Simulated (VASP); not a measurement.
# Mo (Im-3m) in VASP: notebook

Runs on Mo. Level: PBE. Tasks: single point.

All numbers are computed with VASP 6.6.1; they aren't measurements. Logs are shortened: lines on timing, memory, paths and dates and some standing lists are left out, and cuts for length are marked.

**1. The cell of the first run**

It takes space group Im-3m (No. 229, cubic). The conventional cell has a = 3.192 Å, b = 3.192 Å, c = 3.192 Å, α = 90.00°, β = 90.00°, γ = 90.00°. Mo (site symmetry m-3m) has 14 Mo at 2.76 to 3.19 Å within 3.6 Å.

**2. Single point, PBE (16.26 Å³/atom)**

Input file INCAR:

```
SYSTEM = Mo
ALGO = Normal
EDIFF = 1E-6
ENCUT = 500
GGA = PE
GGA_COMPAT = .FALSE.
ISIF = 2
ISMEAR = 0
LASPH = .TRUE.
LCHARG = .FALSE.
LREAL = .FALSE.
LWAVE = .FALSE.
NBANDS = 13
NELM = 120
PREC = Accurate
SIGMA = 0.1
```

Input file KPOINTS:

```
k-points
0
G
  18 18 18
  0 0 0
```

Input file POSCAR:

```
Mo
1.0
   -1.5958308831      1.5958308831      1.5958308831
    1.5958308831     -1.5958308831      1.5958308831
    1.5958308831      1.5958308831     -1.5958308831
Mo
1
Direct
    0.0000000000      0.0000000000      0.0000000000
```

Potentials or basis: VASP PAW PBE potentials, release 64 (Mo_sv).

Launch:

```bash
$ cat potpaw_PBE.64/Mo_sv/POTCAR > POTCAR
$ mpirun -np 1 vasp_std > vasp.out
```

OUTCAR:

```text
SYSTEM = Mo
   EDIFF = 1E-6
   ENCUT = 500
   GGA = PE
   ISIF = 2
   ISMEAR = 0
   LASPH = .TRUE.
   LREAL = .FALSE.
   NELM = 120
   PREC = Accurate

 ion  position               nearest neighbor table
   1  0.000  0.000  0.000-

  LATTYP: Found a body centered cubic cell.
 ALAT       =     3.1916617662

  Lattice vectors:

 A1 = (  -1.5958308831,   1.5958308831,   1.5958308831)
 A2 = (   1.5958308831,  -1.5958308831,   1.5958308831)
 A3 = (   1.5958308831,   1.5958308831,  -1.5958308831)

Analysis of symmetry for initial positions (statically):
=====================================================================
 Subroutine PRICEL returns:
 Original cell was already a primitive cell.

 Routine SETGRP: Setting up the symmetry group for a
 body centered cubic supercell.

 Subroutine GETGRP returns: Found 48 space group operations
 (whereof 48 operations were pure point group operations)
 out of a pool of 48 trial point group operations.

The static configuration has the point symmetry O_h .

Analysis of symmetry for dynamics (positions and initial velocities):
=====================================================================
 Subroutine PRICEL returns:
 Original cell was already a primitive cell.

 Routine SETGRP: Setting up the symmetry group for a
 body centered cubic supercell.

 Subroutine GETGRP returns: Found 48 space group operations
 (whereof 48 operations were pure point group operations)
 out of a pool of 48 trial point group operations.

The dynamic configuration has the point symmetry O_h .

 Subroutine INISYM returns: Found 48 space group operations
 (whereof 48 operations are pure point group operations),
 and found     1 'primitive' translations

----------------------------------------------------------------------------------------

                                     Primitive cell

  volume of cell :      16.2563

  direct lattice vectors                    reciprocal lattice vectors
    -1.595830883  1.595830883  1.595830883     0.000000000  0.313316408  0.313316408
     1.595830883 -1.595830883  1.595830883     0.313316408  0.000000000  0.313316408
     1.595830883  1.595830883 -1.595830883     0.313316408  0.313316408  0.000000000

  length of vectors
     2.764060170  2.764060170  2.764060170     0.443096313  0.443096313  0.443096313

  position of ions in fractional coordinates (direct lattice)
     0.000000000  0.000000000  0.000000000

  ion indices of the primitive-cell ions
   primitive index   ion index
                 1           1

----------------------------------------------------------------------------------------

 KPOINTS: k-points

Automatic generation of k-mesh.
 Grid dimensions read from file:
 generate k-points for:   18   18   18

 Generating k-lattice:

  Cartesian coordinates                     Fractional coordinates (reciprocal lattice)
     0.000000000  0.017406467  0.017406467     0.055555556  0.000000000  0.000000000
     0.017406467  0.000000000  0.017406467     0.000000000  0.055555556  0.000000000
     0.017406467  0.017406467  0.000000000     0.000000000  0.000000000  0.055555556

  Length of vectors
     0.024616462  0.024616462  0.024616462

  Shift w.r.t. Gamma in fractional coordinates (k-lattice)
     0.000000000  0.000000000  0.000000000

 Subroutine IBZKPT returns following result:
 ===========================================

 Found    195 irreducible k-points:

 Following reciprocal coordinates:
            Coordinates               Weight
  0.000000  0.000000  0.000000      1.000000
  0.055556  0.000000  0.000000     12.000000
  0.111111  0.000000  0.000000     12.000000
  0.166667  0.000000  0.000000     12.000000
  0.222222  0.000000  0.000000     12.000000
  0.277778  0.000000  0.000000     12.000000
[... 16 lines left out ...]
  0.333333  0.111111  0.000000     48.000000
  0.388889  0.111111  0.000000     48.000000
 [... further k-points ...]
   k-points           NKPTS =    195   k-points in BZ     NKDIM =    195   number of bands    NBANDS=     13
   number of dos      NEDOS =    301   number of ions     NIONS =      1
   total plane-waves  NPLWV =   8000
   dimension x,y,z NGX =    20 NGY =   20 NGZ =   20
   dimension x,y,z NGXF=    40 NGYF=   40 NGZF=   40
   ions per type =               1
   NGX,Y,Z   is equivalent  to a cutoff of  12.03, 12.03, 12.03 a.u.
   NGXF,Y,Z  is equivalent  to a cutoff of  24.06, 24.06, 24.06 a.u.
 SYSTEM =  Mo
   PREC   = accura    normal or accurate (medium, high low for compatibility)
   ISTART =      0    job   : 0-new  1-cont  2-samecut
   ICHARG =      2    charge: 1-file 2-atom 10-const
   ISPIN  =      1    spin polarized calculation?
   LNONCOLLINEAR =      F non collinear calculations
   LSORBIT =      F    spin-orbit coupling
   LASPH  =      T    aspherical Exc in radial PAW
   ENCUT  =  500.0 eV  36.75 Ry    6.06 a.u.   5.04  5.04  5.04*2*pi/ulx,y,z
   NELM   =    120;   NELMIN=  2; NELMDL= -5     # of ELM steps
   EDIFF  = 0.1E-05   stopping-criterion for ELM
   LREAL  =      F    real-space projection
   EDIFFG = 0.1E-04   stopping-criterion for IOM
   NSW    =      0    number of steps for IOM
   IBRION =     -1    ionic relax: 0-MD 1-quasi-New 2-CG
   NFREE  =      0    steps in history (QN), initial steepest desc. (CG)
   ISIF   =      2    stress and relaxation
   ISYM   =      2    0-nonsym 1-usesym 2-fastsym
   POTIM  = 0.5000    time-step for ionic-motion
   TEBEG  =    0.0;   TEEND  =   0.0 temperature during run
   PSTRESS=    0.0 pullay stress
   NELECT =      14.0000    total number of electrons
   NUPDOWN=      -1.0000    fix difference up-down
   EMIN   =  10.00;   EMAX   =-10.00  energy-range for DOS
   EFERMI =   0.00;   METHOD = LEGACY
   ISMEAR =     0;   SIGMA  =   0.10  broadening in eV -4-tet -1-fermi 0-gaus
   EFERMI_NEDOS =   21; number of points for ismear=-14 and -15
   IALGO  =     38    algorithm
   IMIX   =      4    mixing-type and parameters
     AMIX     =   0.40;   BMIX     =  1.00
     AMIX_MAG =   1.60;   BMIX_MAG =  1.00
  volume/ion in A,a.u.               =      16.26       109.70
  Fermi-wavevector in a.u.,A,eV,Ry     =   1.557557  2.943356 33.007518  2.425984
  Thomas-Fermi vector in A             =   2.661190
   LORBIT       =      0    0 simple, 1 ext, 2 COOP (PROOUT), +10 PAW based schemes
   GGA     = PE    functional components
   LHFCALC =     F    Hartree Fock is set to
   AEXX    =    0.0000 exact exchange contribution
   IVDW    =     0    specifies the selected vdW correction
   LEPSILON=     F    determine dielectric tensor
   LRPA    =     F    only Hartree local field effects (RPA)
 non-spin polarized calculation
 Gauss-broadening in eV      SIGMA  =   0.10
  energy-cutoff  :      500.00
  volume of cell :       16.26
 maximum number of plane-waves:       426
   NGX =  9   NGY =  9   NGZ =  9

 number of electron      14.0000005 magnetization

 Free energy of the ion-electron system (eV)
  ---------------------------------------------------
  ext. energy  EPLUGINS =         0.00000000
  ---------------------------------------------------
  free energy    TOTEN  =       -10.92566939 eV

  energy without entropy =      -10.92267128  energy(sigma->0) =      -10.92417033

 E-fermi :  11.9836     XC(G=0): -13.1708

 val. band max:       11.9448558306   @ k =  -0.4444   0.5000   0.2778
 cond. band min:      11.9953188239   @ k =  -0.3889   0.4444   0.2778
 fundamental gap:      0.0504629933
 Fermi energy:        11.9835752144

 k-point     1 :       0.0000    0.0000    0.0000
  band No.  band energies     occupation
      1     -49.3071      2.00000
      2     -22.6582      2.00000
      3     -22.6582      2.00000
      4     -22.6582      2.00000
      5       4.8703      2.00000
      6      10.6814      2.00000
      7      10.6814      2.00000
      8      10.6814      2.00000
      9      13.5639      0.00000
     10      13.5639      0.00000
     11      26.7418      0.00000
     12      26.7418      0.00000
     13      26.7418      0.00000

 k-point     2 :       0.0556    0.0000    0.0000
  band No.  band energies     occupation
      1     -49.3005      2.00000
      2     -22.6980      2.00000
      3     -22.6706      2.00000
      4     -22.6585      2.00000
      5       5.0016      2.00000
      6      10.6085      2.00000
      7      10.6700      2.00000
      8      10.8030      2.00000
      9      13.4568      0.00000
     10      13.5661      0.00000
     11      26.8379      0.00000
     12      26.9619      0.00000
     13      26.9881      0.00000

 k-point     3 :       0.1111    0.0000    0.0000
  band No.  band energies     occupation
      1     -49.2812      2.00000
      2     -22.8114      2.00000
      3     -22.7060      2.00000
      4     -22.6592      2.00000
      5       5.3777      2.00000
      6      10.4057      2.00000
      7      10.6191      2.00000
      8      11.1629      2.00000
      9      13.2187      0.00000
     10      13.5771      0.00000
     11      27.0631      0.00000
     12      27.5920      0.00000
     13      27.6037      0.00000
[... 305 lines left out ...]
 k-point    23 :       0.3333    0.1111    0.0000
  band No.  band energies     occupation
      1     -49.1003      2.00000
      2     -23.7312      2.00000
      3     -23.0470      2.00000
      4     -22.7191      2.00000
      5       7.3889      2.00000
      6       9.0197      2.00000
      7      11.3242      2.00000
      8      13.3441      0.00000
      9      14.2883      0.00000
     10      16.2437      0.00000
     11      24.1952      0.00000
     12      25.1708      0.00000
     13      29.3387      0.00000

 k-point    24 :       0.3889    0.1111    0.0000
  band No.  band energies     occupation
      1     -49.0815      2.00000
      2     -23.8172      2.00000
      3     -23.0885      2.00000
      4     -22.7207      2.00000
      5       7.2713      2.00000
      6       8.8981      2.00000
      7      11.9333      1.52333
      8      13.4571      0.00000
      9      14.5209      0.00000
     10      17.0772      0.00000
     11      23.1570      0.00000
     12      24.5839      0.00000
     13      28.4627      0.00000

 [... further k-points ...]

------------------------ aborting loop because EDIFF is reached ----------------------------------------

  FORCE on cell =-STRESS in cart. coord.  units (eV):
  Direction    XX          YY          ZZ          XY          YZ          ZX
  --------------------------------------------------------------------------------------
  -------------------------------------------------------------------------------------
  Total       -0.6806687     -0.6806687     -0.6806687     -0.0000000     -0.0000000     -0.0000000
  in kB      -67.0850585    -67.0850585    -67.0850585     -0.0000000     -0.0000000     -0.0000000
  external PRESSURE =     -67.0850585 kB  Pullay stress =       0.0000000 kB

 VOLUME and BASIS-vectors are now :
 -----------------------------------------------------------------------------
  energy-cutoff  :      500.00
  volume of cell :       16.26
      direct lattice vectors                 reciprocal lattice vectors
    -1.595830883  1.595830883  1.595830883     0.000000000  0.313316408  0.313316408
     1.595830883 -1.595830883  1.595830883     0.313316408  0.000000000  0.313316408
     1.595830883  1.595830883 -1.595830883     0.313316408  0.313316408  0.000000000

 POSITION                                       TOTAL-FORCE (eV/Angst)
 -----------------------------------------------------------------------------------
      0.00000      0.00000      0.00000         0.000000      0.000000      0.000000
 -----------------------------------------------------------------------------------
    total drift:                                0.000000     -0.000000      0.000000

  FREE ENERGIE OF THE ION-ELECTRON SYSTEM (eV)
  ---------------------------------------------------
  free  energy   TOTEN  =       -10.9256693866 eV

  energy  without entropy=      -10.9226712807  energy(sigma->0) =      -10.92417033
```

Run time: 37 s. Hardware: 1 thread of Intel Xeon (Emerald Rapids), shared host; peak memory 0.15 GiB.

What came out:

```
Free energy            : -10.9257 eV
Pressure               : -6.7 GPa
Band gap on the k mesh : zero (bands 7 and 8 overlap by 5.05 eV)
```

Caveat: the cell stands under tension.

(Part 1 of 2 ends here.)

The gap in the log of VASP goes by the Fermi energy; the results here count the filled bands.